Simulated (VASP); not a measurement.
A run of VASP 6.6.1:

Contents of INCAR:

```
PREC = Accurate
ENCUT = 520
EDIFF = 1E-6
ISMEAR = -1
SIGMA = 0.02
LREAL = False
LASPH = True
NELM = 100
ALGO = Normal
ISIF = 2
LWAVE = False
LCHARG = True
GGA = PS
LELF = True
LVHAR = True
NBANDS = 19
```

KPOINTS

```
Automatic mesh
0
Gamma
  6 6 6
```

Contents of POSCAR:

```
Ba2C
1.0
    0.0000000000      3.4397130739      3.4397130739
    3.4397130739      0.0000000000      3.4397130739
    3.4397130739      3.4397130739      0.0000000000
C Ba
1 2
Direct
    0.0000000000      0.0000000000      0.0000000000
    0.2500000000      0.2500000000      0.2500000000
    0.7500000000      0.7500000000      0.7500000000
```

Potentials or basis: VASP PAW PBE potentials, release 64 (C, Ba_sv).

Run with:

```sh
$ cat potpaw_PBE.64/C/POTCAR potpaw_PBE.64/Ba_sv/POTCAR > POTCAR
$ mpirun -np 1 vasp_std > vasp.out
```

Hardware: 1 thread of AMD EPYC 7R13 Processor (Zen 3) (shared host).

Q: Estimate the wall time of this run.

A: Wall time 29 s on 1 thread of AMD EPYC 7R13 Processor (Zen 3) (shared host), peak memory 0.18 GiB. Counts: scf iterations 13, k points 16.
